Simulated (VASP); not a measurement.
# Ti (I4/mmm) in VASP: notebook

The runs below take Ti through single point, with PBEsol.

Program: VASP 6.6.1. These are calculated values, not measurements. Logs are shortened: lines on timing, memory, paths and dates and some standing lists are left out, and cuts for length are marked.

**1. The cell of the first run**

The structure is tetragonal, space group I4/mmm (No. 139). The conventional cell has a = 2.813 Å, b = 2.813 Å, c = 4.227 Å, α = 90.00°, β = 90.00°, γ = 90.00°. Within 3.7 Å of Ti (site symmetry 4/mmm) lie 12 Ti at 2.81 to 2.90 Å.

**2. Single point, PBEsol**

INCAR reads:

```
  PREC = Accurate
  ENCUT = 500
  EDIFF = 1E-6
  ISMEAR = -1
  SIGMA = 0.1
  LREAL = F
  LASPH = T
  NELM = 120
  ALGO = Normal
  ISIF = 2
  LWAVE = F
  LCHARG = F
  GGA = PS
  NBANDS = 12
  GGA_COMPAT = F
```

KPOINTS reads:

```
Automatic mesh
0
Gamma
  15 15 15
```

POSCAR reads:

```
Ti
1.0
    0.0000000000      1.9894000000      2.1137026239
    1.9894000000      0.0000000000      2.1137026239
    1.9894000000      1.9894000000      0.0000000000
Ti
1
Direct
    0.0000000000      0.0000000000      0.0000000000
```

Potentials or basis: VASP PAW PBE potentials, release 64 (Ti_sv).

On the command line:

```sh
> cat potpaw_PBE.64/Ti_sv/POTCAR > POTCAR
> mpirun -np 1 vasp_std > vasp.out
```

OUTCAR:

```text
PREC = Accurate
   ENCUT = 500
   EDIFF = 1E-6
   ISMEAR = -1
   LREAL = F
   LASPH = T
   NELM = 120
   ISIF = 2
   GGA = PS

 ion  position               nearest neighbor table
   1  0.000  0.000  0.000-

  LATTYP: Found a body centered tetragonal cell.
 ALAT       =     2.8134364610
 C/A-ratio  =     1.5025771175

  Lattice vectors:

 A1 = (  -1.9894000000,   0.0000000000,   2.1137026239)
 A2 = (   1.9894000000,   0.0000000000,   2.1137026239)
 A3 = (   0.0000000000,   1.9894000000,  -2.1137026239)

Analysis of symmetry for initial positions (statically):
=====================================================================
 Subroutine PRICEL returns:
 Original cell was already a primitive cell.

 Routine SETGRP: Setting up the symmetry group for a
 body centered tetragonal supercell.

 Subroutine GETGRP returns: Found 16 space group operations
 (whereof 16 operations were pure point group operations)
 out of a pool of 16 trial point group operations.

The static configuration has the point symmetry D_4h.

Analysis of symmetry for dynamics (positions and initial velocities):
=====================================================================
 Subroutine PRICEL returns:
 Original cell was already a primitive cell.

 Routine SETGRP: Setting up the symmetry group for a
 body centered tetragonal supercell.

 Subroutine GETGRP returns: Found 16 space group operations
 (whereof 16 operations were pure point group operations)
 out of a pool of 16 trial point group operations.

The dynamic configuration has the point symmetry D_4h.

 Subroutine INISYM returns: Found 16 space group operations
 (whereof 16 operations are pure point group operations),
 and found     1 'primitive' translations

----------------------------------------------------------------------------------------

                                     Primitive cell

  volume of cell :      16.7309

  direct lattice vectors                    reciprocal lattice vectors
     0.000000000  1.989400000  2.113702624    -0.251332060  0.251332060  0.236551724
     1.989400000  0.000000000  2.113702624     0.251332060 -0.251332060  0.236551724
     1.989400000  1.989400000  0.000000000     0.251332060  0.251332060 -0.236551724

  length of vectors
     2.902662768  2.902662768  2.813436461     0.426957055  0.426957055  0.426957055

  position of ions in fractional coordinates (direct lattice)
     0.000000000  0.000000000  0.000000000

  ion indices of the primitive-cell ions
   primitive index   ion index
                 1           1

----------------------------------------------------------------------------------------

 KPOINTS: Automatic mesh

Automatic generation of k-mesh.
 Grid dimensions read from file:
 generate k-points for:   15   15   15

 Generating k-lattice:

  Cartesian coordinates                     Fractional coordinates (reciprocal lattice)
    -0.016755471  0.016755471  0.015770115     0.066666667  0.000000000  0.000000000
     0.016755471 -0.016755471  0.015770115     0.000000000  0.066666667  0.000000000
     0.016755471  0.016755471 -0.015770115     0.000000000  0.000000000  0.066666667

  Length of vectors
     0.028463804  0.028463804  0.028463804

  Shift w.r.t. Gamma in fractional coordinates (k-lattice)
     0.000000000  0.000000000  0.000000000

 Subroutine IBZKPT returns following result:
 ===========================================

 Found    288 irreducible k-points:

 Following reciprocal coordinates:
            Coordinates               Weight
  0.000000  0.000000  0.000000      1.000000
  0.066667  0.000000  0.000000      8.000000
  0.133333  0.000000  0.000000      8.000000
  0.200000 -0.000000  0.000000      8.000000
  0.266667  0.000000  0.000000      8.000000
  0.333333 -0.000000  0.000000      8.000000
[... 16 lines left out ...]
  0.133333  0.133333  0.000000      2.000000
  0.200000  0.133333  0.000000      8.000000
 [... further k-points ...]
   k-points           NKPTS =    288   k-points in BZ     NKDIM =    288   number of bands    NBANDS=     12
   number of dos      NEDOS =    301   number of ions     NIONS =      1
   total plane-waves  NPLWV =  13824
   dimension x,y,z NGX =    24 NGY =   24 NGZ =   24
   dimension x,y,z NGXF=    48 NGYF=   48 NGZF=   48
   ions per type =               1
   NGX,Y,Z   is equivalent  to a cutoff of  13.75, 13.75, 14.18 a.u.
   NGXF,Y,Z  is equivalent  to a cutoff of  27.49, 27.49, 28.36 a.u.
 SYSTEM =  unknown system
   PREC   = accura    normal or accurate (medium, high low for compatibility)
   ISTART =      0    job   : 0-new  1-cont  2-samecut
   ICHARG =      2    charge: 1-file 2-atom 10-const
   ISPIN  =      1    spin polarized calculation?
   LNONCOLLINEAR =      F non collinear calculations
   LSORBIT =      F    spin-orbit coupling
   LASPH  =      T    aspherical Exc in radial PAW
   ENCUT  =  500.0 eV  36.75 Ry    6.06 a.u.   5.29  5.29  5.13*2*pi/ulx,y,z
   NELM   =    120;   NELMIN=  2; NELMDL= -5     # of ELM steps
   EDIFF  = 0.1E-05   stopping-criterion for ELM
   LREAL  =      F    real-space projection
   EDIFFG = 0.1E-04   stopping-criterion for IOM
   NSW    =      0    number of steps for IOM
   IBRION =     -1    ionic relax: 0-MD 1-quasi-New 2-CG
   NFREE  =      0    steps in history (QN), initial steepest desc. (CG)
   ISIF   =      2    stress and relaxation
   ISYM   =      2    0-nonsym 1-usesym 2-fastsym
   POTIM  = 0.5000    time-step for ionic-motion
   TEBEG  =    0.0;   TEEND  =   0.0 temperature during run
   PSTRESS=    0.0 pullay stress
   NELECT =      12.0000    total number of electrons
   NUPDOWN=      -1.0000    fix difference up-down
   EMIN   =  10.00;   EMAX   =-10.00  energy-range for DOS
   EFERMI =   0.00;   METHOD = LEGACY
   ISMEAR =    -1;   SIGMA  =   0.10  broadening in eV -4-tet -1-fermi 0-gaus
   EFERMI_NEDOS =   21; number of points for ismear=-14 and -15
   IALGO  =     38    algorithm
   IMIX   =      4    mixing-type and parameters
     AMIX     =   0.40;   BMIX     =  1.00
     AMIX_MAG =   1.60;   BMIX_MAG =  1.00
  volume/ion in A,a.u.               =      16.73       112.91
  Fermi-wavevector in a.u.,A,eV,Ry     =   1.465421  2.769245 29.217967  2.147460
  Thomas-Fermi vector in A             =   2.581280
   LORBIT       =      0    0 simple, 1 ext, 2 COOP (PROOUT), +10 PAW based schemes
   GGA     = PS    functional components
   LHFCALC =     F    Hartree Fock is set to
   AEXX    =    0.0000 exact exchange contribution
   IVDW    =     0    specifies the selected vdW correction
   LEPSILON=     F    determine dielectric tensor
   LRPA    =     F    only Hartree local field effects (RPA)
 non-spin polarized calculation
  energy-cutoff  :      500.00
  volume of cell :       16.73
 maximum number of plane-waves:       439
 NGX is ok and might be reduce to    24

 number of electron      12.0000003 magnetization

 Free energy of the ion-electron system (eV)
  ---------------------------------------------------
  ext. energy  EPLUGINS =         0.00000000
  ---------------------------------------------------
  free energy    TOTEN  =        -8.30713347 eV

  energy without entropy =       -8.25054840  energy(sigma->0) =       -8.27884094

 E-fermi :   8.4827     XC(G=0): -11.8153

 val. band max:        8.4825536755   @ k =  -0.4000   0.2667   0.0000
 cond. band min:       8.4916640278   @ k =  -0.2667   0.2667   0.1333
 fundamental gap:      0.0091103523
 Fermi energy:         8.4827169235

 k-point     1 :       0.0000    0.0000    0.0000
  band No.  band energies     occupation
      1     -47.9182      2.00000
      2     -23.8332      2.00000
      3     -23.8198      2.00000
      4     -23.8198      2.00000
      5       2.3113      2.00000
      6       9.0629      0.00603
      7       9.5854      0.00003
      8       9.5854      0.00003
      9      10.7788      0.00000
     10      11.3884      0.00000
     11      24.0297      0.00000
     12      27.6209      0.00000

 k-point     2 :       0.0667    0.0000    0.0000
  band No.  band energies     occupation
      1     -47.9119      2.00000
      2     -23.8595      2.00000
      3     -23.8338      2.00000
      4     -23.8228      2.00000
      5       2.4608      2.00000
      6       9.0730      0.00545
      7       9.5334      0.00005
      8       9.6402      0.00002
      9      10.7559      0.00000
     10      11.3420      0.00000
     11      24.1579      0.00000
     12      27.1934      0.00000

 k-point     3 :       0.1333    0.0000    0.0000
  band No.  band energies     occupation
      1     -47.8943      2.00000
      2     -23.9557      2.00000
      3     -23.8505      2.00000
      4     -23.8310      2.00000
      5       2.8937      2.00000
      6       8.9926      0.01213
      7       9.4813      0.00009
      8       9.7784      0.00000
      9      10.7381      0.00000
     10      11.2377      0.00000
     11      24.2961      0.00000
     12      25.6930      0.00000

 k-point     4 :       0.2000   -0.0000    0.0000
  band No.  band energies     occupation
      1     -47.8681      2.00000
      2     -24.0970      2.00000
      3     -23.8735      2.00000
      4     -23.8430      2.00000
      5       3.5590      2.00000
      6       8.7523      0.12650
      7       9.4723      0.00010
      8       9.9075      0.00000
      9      10.8590      0.00000
     10      11.1863      0.00000
     11      23.2032      0.00000
     12      25.0092      0.00000

 k-point     5 :       0.2667    0.0000    0.0000
  band No.  band energies     occupation
      1     -47.8380      2.00000
      2     -24.2568      2.00000
      3     -23.8997      2.00000
      4     -23.8568      2.00000
      5       4.3561      2.00000
      6       8.5326      0.75580
      7       9.3782      0.00026
      8       9.9009      0.00000
      9      11.1931      0.00000
     10      11.3243      0.00000
     11      21.3977      0.00000
     12      24.6248      0.00000

 k-point     6 :       0.3333   -0.0000    0.0000
  band No.  band energies     occupation
      1     -47.8090      2.00000
      2     -24.4072      2.00000
      3     -23.9246      2.00000
      4     -23.8699      2.00000
      5       5.1070      2.00000
      6       8.5176      0.82733
      7       9.2295      0.00114
      8       9.7737      0.00000
      9      11.6223      0.00000
     10      11.6452      0.00000
     11      19.6401      0.00000
     12      24.0207      0.00000

 k-point     7 :       0.4000    0.0000    0.0000
  band No.  band energies     occupation
      1     -47.7862      2.00000
      2     -24.5232      2.00000
      3     -23.9439      2.00000
      4     -23.8801      2.00000
      5       5.5997      2.00000
      6       8.8040      0.07739
      7       9.1001      0.00416
      8       9.6347      0.00002
      9      11.9291      0.00000
     10      12.0659      0.00000
     11      18.1423      0.00000
     12      23.4710      0.00000

 k-point     8 :       0.4667   -0.0000    0.0000
  band No.  band energies     occupation
      1     -47.7736      2.00000
      2     -24.5860      2.00000
      3     -23.9545      2.00000
      4     -23.8857      2.00000
      5       5.7946      2.00000
      6       9.0071      0.01050
      7       9.1867      0.00175
      8       9.5517      0.00005
      9      12.1179      0.00000
     10      12.3191      0.00000
     11      17.2152      0.00000
     12      23.1607      0.00000
[... 166 lines left out ...]
 k-point    20 :      -0.2000    0.0667    0.0000
  band No.  band energies     occupation
      1     -47.8519      2.00000
      2     -24.1733      2.00000
      3     -23.9069      2.00000
      4     -23.8387      2.00000
      5       3.9713      2.00000
      6       8.5996      0.47412
      7       9.4175      0.00017
      8      10.0018      0.00000
      9      10.9246      0.00000
     10      11.2581      0.00000
     11      22.5922      0.00000
     12      24.6256      0.00000

 k-point    21 :      -0.1333    0.0667    0.0000
  band No.  band energies     occupation
      1     -47.8797      2.00000
      2     -24.0272      2.00000
      3     -23.8785      2.00000
      4     -23.8278      2.00000
      5       3.2446      2.00000
      6       8.9339      0.02173
      7       9.3951      0.00022
      8       9.8843      0.00000
      9      10.9740      0.00000
     10      10.9836      0.00000
     11      24.1431      0.00000
     12      25.1333      0.00000

 k-point    22 :      -0.0667    0.0667    0.0000
  band No.  band energies     occupation
      1     -47.9009      2.00000
      2     -23.9138      2.00000
      3     -23.8545      2.00000
      4     -23.8222      2.00000
      5       2.7198      2.00000
      6       9.2428      0.00100
      7       9.2772      0.00071
      8       9.7204      0.00001
      9      10.8453      0.00000
     10      11.1749      0.00000
     11      24.2936      0.00000
     12      26.6953      0.00000

 k-point    23 :       0.1333    0.1333    0.0000
  band No.  band energies     occupation
      1     -47.8904      2.00000
      2     -23.9555      2.00000
      3     -23.8567      2.00000
      4     -23.8567      2.00000
      5       3.0234      2.00000
      6       8.6004      0.47109
      7       9.9392      0.00000
      8       9.9392      0.00000
      9      10.2235      0.00000
     10      11.5252      0.00000
     11      24.7557      0.00000
     12      25.9554      0.00000

 k-point    24 :       0.2000    0.1333    0.0000
  band No.  band energies     occupation
      1     -47.8726      2.00000
      2     -24.0381      2.00000
      3     -23.8784      2.00000
      4     -23.8748      2.00000
      5       3.4887      2.00000
      6       8.3983      1.39881
      7       9.7839      0.00000
      8      10.1225      0.00000
      9      10.3205      0.00000
     10      11.5757      0.00000
     11      24.6492      0.00000
     12      25.1941      0.00000

 [... further k-points ...]
[... 5 lines left out ...]
  --------------------------------------------------------------------------------------
  -------------------------------------------------------------------------------------
  Total        0.0113071      0.0113071     -0.1568239      0.0000000      0.0000000      0.0000000
  in kB        1.0827877      1.0827877    -15.0177467      0.0000000      0.0000000      0.0000000
  external PRESSURE =      -4.2840571 kB  Pullay stress =       0.0000000 kB

 VOLUME and BASIS-vectors are now :
 -----------------------------------------------------------------------------
  energy-cutoff  :      500.00
  volume of cell :       16.73
      direct lattice vectors                 reciprocal lattice vectors
     0.000000000  1.989400000  2.113702624    -0.251332060  0.251332060  0.236551724
     1.989400000  0.000000000  2.113702624     0.251332060 -0.251332060  0.236551724
     1.989400000  1.989400000  0.000000000     0.251332060  0.251332060 -0.236551724

 POSITION                                       TOTAL-FORCE (eV/Angst)
 -----------------------------------------------------------------------------------
      0.00000      0.00000      0.00000         0.000000      0.000000      0.000000
 -----------------------------------------------------------------------------------
    total drift:                                0.000000     -0.000000     -0.000000

  FREE ENERGIE OF THE ION-ELECTRON SYSTEM (eV)
  ---------------------------------------------------
  free  energy   TOTEN  =        -8.3071334718 eV

  energy  without entropy=       -8.2505484019  energy(sigma->0) =       -8.27884094
```

Wall time 30 s (1 thread of Intel Xeon 8481C, shared host); peak memory 0.18 GiB.

What came out:

```
Free energy            : -8.3071 eV
Pressure               : -0.4 GPa
Band gap on the k mesh : zero (bands 6 and 7 overlap by 1.24 eV)
```

Stress tensor (GPa, compression positive):
```
 0.11  0.00  0.00
 0.00  0.11  0.00
 0.00  0.00 -1.50
```

Caveat: the PAW data sets were made with another functional, which shifts forces and pressure a little.

**3. Single point, PBEsol**

INCAR reads:

```
SYSTEM = Ti
PREC = Accurate
ENCUT = 500
EDIFF = 1E-6
ISMEAR = -1
SIGMA = 0.1
LREAL = .False.
LASPH = .True.
NELM = 120
ALGO = Normal
ISIF = 2
LWAVE = .False.
LCHARG = .False.
GGA = PS
NBANDS = 12
GGA_COMPAT = .False.
```

KPOINTS reads:

```
regular mesh
0
Gamma
  15 15 15
  0 0 0
```

POSCAR reads:

```
Ti
1.0
    0.0000000000      2.0503000000      1.9900009803
    2.0503000000      0.0000000000      1.9900009803
    2.0503000000      2.0503000000      0.0000000000
Ti
1
Direct
    0.0000000000      0.0000000000      0.0000000000
```

Potentials or basis: VASP PAW PBE potentials, release 64 (Ti_sv).

On the command line:

```sh
> cat potpaw_PBE.64/Ti_sv/POTCAR > POTCAR
> mpirun -np 1 vasp_std > vasp.out
```

It took 28 s on 1 thread of Intel Xeon (Emerald Rapids), shared host; peak memory 0.18 GiB.

Results (log left out):

| Quantity | Value |
| --- | --- |
| Free energy | -8.3097 eV |
| Pressure | -0.4 GPa |
| Band gap on the k mesh | zero (bands 6 and 7 overlap by 1.23 eV) |

Stress tensor (GPa, compression positive):
```
-0.67  0.00  0.00
 0.00 -0.67  0.00
 0.00  0.00  0.19
```

Levels at points of the mesh, in eV from the Fermi level:
```
           k point  band 4  band 5  band 6  band 7  band 8  band 9
(0.00, 0.00, 0.00)  -32.31   -6.18    0.83    0.83    1.07    2.47
```

Caveat: the PAW data sets were made with another functional, which shifts forces and pressure a little.
